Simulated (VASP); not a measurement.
**CsMgBiO3: single point with PBE**

CsMgBiO3:

```xyz
6
Lattice="3.2090 1.8527 3.7717 -3.2090 1.8527 3.7717 0.0000 -3.7054 3.7717" Properties=species:S:1:pos:R:3 pbc="T T T"
Cs   -0.0261    0.0432   10.3803
Mg    0.0475    0.0611    3.3789
Bi    0.0187   -0.0238    6.4203
O    -1.6026    0.8448    7.5236
O     0.0452   -1.8038    7.4919
O     1.5791    1.0435    7.4438
```

* Program: VASP 6.6.1
* Task: single point
* Functional: PBE
* Potentials or basis: VASP PAW PBE potentials, release 64 (Cs_sv, Mg, Bi_d, O)
* Cutoff: 520 eV
* k mesh: 2 × 2 × 2
* Occupations: fermi-dirac, width 0.01 eV
* Spin: no spin polarisation

```yaml
Pressure: 0.5 GPa
Largest_force: 1.419 eV/Å
Band_gap_on_the_k_mesh: 2.57 eV
```

Forces on the atoms (eV/Å):
```
Cs   0.147 -0.070 -0.041
Mg  -0.066 -0.654  0.210
Bi  -0.111  0.878  1.109
O    0.305 -0.085 -0.639
O    0.157  0.322 -0.130
O   -0.432 -0.391 -0.510
```

Stress tensor (GPa, compression positive):
```
-0.52 -0.08  0.05
-0.08  1.13 -0.85
 0.05 -0.85  0.99
```

Levels at points of the mesh, in eV from the valence-band top:
```tsv
k point	band 20	band 21	band 22	band 23	band 24	band 25
(0.00, 0.00, 0.00)	-1.30	-1.24	-0.83	2.77	4.51	4.68
(0.50, 0.00, 0.00)	-1.28	-1.23	-0.84	2.99	4.31	4.85
(0.00, 0.50, 0.00)	-1.28	-1.21	-0.91	2.97	4.25	4.86
(0.00, 0.00, 0.50)	-1.48	-1.10	-1.06	3.00	4.44	4.78
(0.50, 0.50, 0.00)	-1.36	-0.98	-0.34	2.88	3.45	4.09
(0.50, 0.00, 0.50)	-1.28	-1.12	-0.44	2.85	3.64	4.09
(0.00, 0.50, 0.50)	-1.24	-1.17	-0.43	2.95	3.47	4.06
(0.50, 0.50, 0.50)	-1.20	-0.77	0.00	2.57	2.58	2.79
```

It took 28 s on 1 thread of Intel Xeon 8481C, with other jobs on the host, peak memory 0.26 GiB.

Caveat: the k points lie up to 0.63 Å⁻¹ apart; spin-orbit coupling is left out, which moves the levels of the heavy elements; forces of over 1 eV/Å act on the atoms, so gaps and moduli don't describe the material at rest. A k mesh can miss the band edges.
